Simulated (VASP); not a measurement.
# NiO (Fm-3m) in VASP: single point with PBE

Aim: the single point of NiO with PBE.

Program: VASP 6.6.1. These are calculated values, not measurements. Logs are shortened: lines on timing, memory, paths and dates and some standing lists are left out, and cuts for length are marked.

**1. The cell of the first run**

It takes space group Fm-3m (No. 225, cubic). Conventional cell: a = 3.998 Å, b = 3.998 Å, c = 3.998 Å, α = 90.00°, β = 90.00°, γ = 90.00°. Within 2.6 Å of Ni (site symmetry m-3m) lie 6 O at 2.00 Å. O (site symmetry m-3m) has 6 Ni at 2.00 Å within 2.6 Å.

**2. Single point, PBE, collinear spin, antiferromagnetic start**

Input file INCAR:

```
PREC = Accurate
ENCUT = 600
EDIFF = 1E-6
ISMEAR = -1
SIGMA = 0.05
LREAL = False
LASPH = True
NELM = 200
ALGO = Normal
ISIF = 2
LWAVE = False
LCHARG = True
ISPIN = 2
MAGMOM = 1 -1 0 0
LORBIT = 11
LMAXMIX = 4
GGA = PE
LELF = True
LVHAR = True
NBANDS = 28
GGA_COMPAT = False
```

Input file KPOINTS:

```
Automatic mesh
0
Gamma
  7 7 7
```

Input file POSCAR:

```
NiO
1.0
    3.9980810348      1.9990405174      1.9990405174
    1.9990405174      3.9980810348      1.9990405174
    1.9990405174      1.9990405174      3.9980810348
Ni O
2 2
Direct
    0.0000000000      0.0000000000      0.0000000000
    0.5000000000      0.5000000000      0.5000000000
    0.2500000000      0.2500000000      0.2500000000
    0.7500000000      0.7500000000      0.7500000000
```

Potentials or basis: VASP PAW PBE potentials, release 64 (Ni, O).

Launch:

```console
$ cat potpaw_PBE.64/Ni/POTCAR potpaw_PBE.64/O/POTCAR > POTCAR
$ mpirun -np 1 vasp_std > vasp.out
```

OUTCAR:

```text
PREC = Accurate
   ENCUT = 600
   EDIFF = 1E-6
   ISMEAR = -1
   LREAL = False
   LASPH = True
   NELM = 200
   ISIF = 2
   ISPIN = 2
   LORBIT = 11
   GGA = PE

 ion  position               nearest neighbor table
   1  0.000  0.000  0.000-   4 2.00   3 2.00   4 2.00   4 2.00   3 2.00   3 2.00   2 2.83   2 2.83
                             2 2.83   2 2.83   2 2.83   2 2.83
   2  0.500  0.500  0.500-   3 2.00   4 2.00   3 2.00   3 2.00   4 2.00   4 2.00   1 2.83   1 2.83
                             1 2.83   1 2.83   1 2.83   1 2.83
   3  0.250  0.250  0.250-   1 2.00   2 2.00   1 2.00   1 2.00   2 2.00   2 2.00
   4  0.750  0.750  0.750-   2 2.00   1 2.00   2 2.00   2 2.00   1 2.00   1 2.00

  LATTYP: Found a trigonal (rhomboedric) cell.
 ALAT       =     4.8966292428
 COS(alpha) =     0.8333333333

  Lattice vectors:

 A1 = (   3.9980810348,   1.9990405174,   1.9990405174)
 A2 = (   1.9990405174,   3.9980810348,   1.9990405174)
 A3 = (   1.9990405174,   1.9990405174,   3.9980810348)

Analysis of symmetry for initial positions (statically):
=====================================================================
 Subroutine PRICEL returns following result:

  LATTYP: Found a face centered cubic cell.
 ALAT       =     3.9980810348
[... 12 lines left out ...]
 Subroutine GETGRP returns: Found 12 space group operations
 (whereof 12 operations were pure point group operations)
 out of a pool of 12 trial point group operations.

The static configuration has the point symmetry D_3d.

Analysis of symmetry for dynamics (positions and initial velocities):
=====================================================================
 Subroutine PRICEL returns following result:

  LATTYP: Found a face centered cubic cell.
 ALAT       =     3.9980810348
[... 12 lines left out ...]
 Subroutine GETGRP returns: Found 12 space group operations
 (whereof 12 operations were pure point group operations)
 out of a pool of 12 trial point group operations.

The dynamic configuration has the point symmetry D_3d.

Analysis of structural, dynamic, and magnetic symmetry:
=====================================================================
 Subroutine PRICEL returns following result:

  LATTYP: Found a face centered cubic cell.
 ALAT       =     3.9980810348
[... 12 lines left out ...]
 Subroutine GETGRP returns: Found 12 space group operations
 (whereof 12 operations were pure point group operations)
 out of a pool of 12 trial point group operations.

The overall configuration has the point symmetry D_3d.

 Subroutine INISYM returns: Found 12 space group operations
 (whereof 12 operations are pure point group operations),
 and found     2 'primitive' translations

----------------------------------------------------------------------------------------

                                     Primitive cell

  volume of cell :      15.9770

  direct lattice vectors                    reciprocal lattice vectors
     0.000000000 -1.999040517  1.999040517     0.250119993 -0.250119993  0.250119993
    -1.999040517 -0.000000000  1.999040517    -0.250119993  0.250119993  0.250119993
    -1.999040517 -1.999040517  0.000000000    -0.250119993 -0.250119993 -0.250119993

  length of vectors
     2.827070211  2.827070211  2.827070211     0.433220536  0.433220536  0.433220536

  position of ions in fractional coordinates (direct lattice)
     0.000000000  0.000000000  0.000000000
     0.500000000  0.500000000  0.500000000

  ion indices of the primitive-cell ions
   primitive index   ion index
                 1           1
                 2           3

----------------------------------------------------------------------------------------

 KPOINTS: Automatic mesh

Automatic generation of k-mesh.
 Grid dimensions read from file:
 generate k-points for:    7    7    7

 Generating k-lattice:

  Cartesian coordinates                     Fractional coordinates (reciprocal lattice)
     0.053597141 -0.017865714 -0.017865714     0.142857143 -0.000000000 -0.000000000
    -0.017865714  0.053597141 -0.017865714    -0.000000000  0.142857143 -0.000000000
    -0.017865714 -0.017865714  0.053597141    -0.000000000 -0.000000000  0.142857143

  Length of vectors
     0.059253869  0.059253869  0.059253869

  Shift w.r.t. Gamma in fractional coordinates (k-lattice)
     0.000000000  0.000000000  0.000000000

 Subroutine IBZKPT returns following result:
 ===========================================

 Found     44 irreducible k-points:

 Following reciprocal coordinates:
            Coordinates               Weight
  0.000000  0.000000  0.000000      1.000000
  0.142857  0.000000  0.000000      6.000000
  0.285714  0.000000  0.000000      6.000000
  0.428571  0.000000  0.000000      6.000000
  0.142857  0.142857  0.000000      6.000000
  0.285714  0.142857  0.000000     12.000000
[... 16 lines left out ...]
  0.285714  0.285714  0.142857      6.000000
  0.428571  0.285714  0.142857     12.000000
 [... further k-points ...]
   k-points           NKPTS =     44   k-points in BZ     NKDIM =     44   number of bands    NBANDS=     28
   number of dos      NEDOS =    301   number of ions     NIONS =      4
   total plane-waves  NPLWV =  64000
   dimension x,y,z NGX =    40 NGY =   40 NGZ =   40
   dimension x,y,z NGXF=    80 NGYF=   80 NGZF=   80
   ions per type =               2   2
   NGX,Y,Z   is equivalent  to a cutoff of  13.58, 13.58, 13.58 a.u.
   NGXF,Y,Z  is equivalent  to a cutoff of  27.16, 27.16, 27.16 a.u.
 SYSTEM =  unknown system
   PREC   = accura    normal or accurate (medium, high low for compatibility)
   ISTART =      0    job   : 0-new  1-cont  2-samecut
   ICHARG =      2    charge: 1-file 2-atom 10-const
   ISPIN  =      2    spin polarized calculation?
   LNONCOLLINEAR =      F non collinear calculations
   LSORBIT =      F    spin-orbit coupling
   LASPH  =      T    aspherical Exc in radial PAW
   ENCUT  =  600.0 eV  44.10 Ry    6.64 a.u.   9.78  9.78  9.78*2*pi/ulx,y,z
   NELM   =    200;   NELMIN=  2; NELMDL= -5     # of ELM steps
   EDIFF  = 0.1E-05   stopping-criterion for ELM
   LREAL  =      F    real-space projection
   EDIFFG = 0.1E-04   stopping-criterion for IOM
   NSW    =      0    number of steps for IOM
   IBRION =     -1    ionic relax: 0-MD 1-quasi-New 2-CG
   NFREE  =      0    steps in history (QN), initial steepest desc. (CG)
   ISIF   =      2    stress and relaxation
   ISYM   =      2    0-nonsym 1-usesym 2-fastsym
   POTIM  = 0.5000    time-step for ionic-motion
   TEBEG  =    0.0;   TEEND  =   0.0 temperature during run
   PSTRESS=    0.0 pullay stress
   NELECT =      32.0000    total number of electrons
   NUPDOWN=      -1.0000    fix difference up-down
   EMIN   =  10.00;   EMAX   =-10.00  energy-range for DOS
   EFERMI =   0.00;   METHOD = LEGACY
   ISMEAR =    -1;   SIGMA  =   0.05  broadening in eV -4-tet -1-fermi 0-gaus
   EFERMI_NEDOS =   21; number of points for ismear=-14 and -15
   IALGO  =     38    algorithm
   IMIX   =      4    mixing-type and parameters
     AMIX     =   0.40;   BMIX     =  1.00
     AMIX_MAG =   1.60;   BMIX_MAG =  1.00
  volume/ion in A,a.u.               =       7.99        53.91
  Fermi-wavevector in a.u.,A,eV,Ry     =   1.637884  3.095153 36.499875  2.682665
  Thomas-Fermi vector in A             =   2.728950
   LORBIT       =     11    0 simple, 1 ext, 2 COOP (PROOUT), +10 PAW based schemes
   GGA     = PE    functional components
   LHFCALC =     F    Hartree Fock is set to
   AEXX    =    0.0000 exact exchange contribution
   IVDW    =     0    specifies the selected vdW correction
   LEPSILON=     F    determine dielectric tensor
   LRPA    =     F    only Hartree local field effects (RPA)
 spin polarized calculation
  energy-cutoff  :      600.00
  volume of cell :       31.95
 maximum number of plane-waves:      1078
   NGX = 19   NGY = 19   NGZ = 19

 number of electron      31.9999998 magnetization       0.0000000

 number of electron      31.9999998 magnetization      -0.0000000

 Free energy of the ion-electron system (eV)
  ---------------------------------------------------
  ext. energy  EPLUGINS =         0.00000000
  ---------------------------------------------------
  free energy    TOTEN  =       -22.97829362 eV

  energy without entropy =      -22.97829055  energy(sigma->0) =      -22.97829208

 E-fermi :   9.9811     XC(G=0): -13.4646

 val. band max:        9.4284849943   @ k =   0.4286   0.4286   0.2857
 cond. band min:      10.5013655250   @ k =  -0.4286   0.2857   0.2857
 fundamental gap:      1.0728805307
 Fermi energy:         9.9811232033

 spin component 1

 k-point     1 :       0.0000    0.0000    0.0000
  band No.  band energies     occupation
      1     -11.6179      1.00000
      2      -9.8121      1.00000
      3       0.5617      1.00000
      4       3.5298      1.00000
      5       3.5299      1.00000
      6       6.5419      1.00000
[... 733 lines left out ...]
     27      29.9818      0.00000
     28      31.4158      0.00000

 [... further k-points ...]

 spin component 2

 k-point     1 :       0.0000    0.0000    0.0000
  band No.  band energies     occupation
      1     -11.6179      1.00000
      2      -9.8121      1.00000
      3       0.5617      1.00000
      4       3.5298      1.00000
      5       3.5299      1.00000
      6       6.5419      1.00000
[... 733 lines left out ...]
     27      29.9818      0.00000
     28      31.4158      0.00000

 [... further k-points ...]

------------------------ aborting loop because EDIFF is reached ----------------------------------------

  FORCE on cell =-STRESS in cart. coord.  units (eV):
  Direction    XX          YY          ZZ          XY          YZ          ZX
  --------------------------------------------------------------------------------------
  -------------------------------------------------------------------------------------
  Total        7.5352850      7.5352850      7.5352850     -0.0874005     -0.0874005     -0.0874005
  in kB      377.8204687    377.8204687    377.8204687     -4.3822768     -4.3822768     -4.3822768
  external PRESSURE =     377.8204687 kB  Pullay stress =       0.0000000 kB

 VOLUME and BASIS-vectors are now :
 -----------------------------------------------------------------------------
  energy-cutoff  :      600.00
  volume of cell :       31.95
      direct lattice vectors                 reciprocal lattice vectors
     3.998081035  1.999040517  1.999040517     0.375179989 -0.125059996 -0.125059996
     1.999040517  3.998081035  1.999040517    -0.125059996  0.375179989 -0.125059996
     1.999040517  1.999040517  3.998081035    -0.125059996 -0.125059996  0.375179989

 POSITION                                       TOTAL-FORCE (eV/Angst)
 -----------------------------------------------------------------------------------
      0.00000      0.00000      0.00000        -0.000000      0.000000      0.000000
      3.99808      3.99808      3.99808        -0.000000      0.000000     -0.000000
      1.99904      1.99904      1.99904         0.000000      0.000000     -0.000000
      5.99712      5.99712      5.99712        -0.000000     -0.000000     -0.000000
 -----------------------------------------------------------------------------------
    total drift:                                0.000000     -0.000000     -0.000000

  FREE ENERGIE OF THE ION-ELECTRON SYSTEM (eV)
  ---------------------------------------------------
  free  energy   TOTEN  =       -22.9782936185 eV

  energy  without entropy=      -22.9782905513  energy(sigma->0) =      -22.97829208

 total charge

# of ion       s       p       d       tot
------------------------------------------
    1        0.378   0.518   8.379   9.275
    2        0.378   0.518   8.379   9.275
    3        1.561   3.486   0.000   5.047
    4        1.561   3.486   0.000   5.047
--------------------------------------------------
tot          3.878   8.009  16.758  28.645

 magnetization (x)

# of ion       s       p       d       tot
------------------------------------------
    1       -0.012  -0.017   1.284   1.254
    2        0.012   0.017  -1.284  -1.254
    3        0.000   0.000   0.000   0.000
    4        0.000   0.000   0.000   0.000
--------------------------------------------------
tot         -0.000   0.000   0.000  -0.000
```

Wall time 3.7 min (1 thread of Intel Xeon 8481C, shared host); peak memory 0.32 GiB.

What came out:

| Quantity | Value |
| --- | --- |
| Free energy | -22.9783 eV |
| Pressure | 37.8 GPa |
| Band gap on the k mesh | 1.07 eV |
| Net moment | 0.00 μB per cell |
| Site moments | Ni +1.25, -1.25; O +0.00 μB |
| Valence electrons inside the program's atomic spheres | Ni 9.28; O 5.05 |

Levels at points of the mesh, in eV from the valence-band top:
Spin up:
| k point | band 14 | band 15 | band 16 | band 17 | band 18 | band 19 |
| --- | --- | --- | --- | --- | --- | --- |
| (0.00, 0.00, 0.00) | -0.78 | -0.78 | -0.40 | 2.29 | 2.29 | 3.01 |
Spin down:
```csv
k point,band 12,band 13,band 14,band 15,band 16,band 17,band 18,band 19,band 20,band 21
"(0.00, 0.00, 0.00)",-1.78,-1.78,-0.78,-0.78,-0.40,2.29,2.29,3.01,6.45,12.02
```

Caveat: the cell stands under pressure; an odd mesh through Γ misses points on the zone boundary, where band edges can lie.
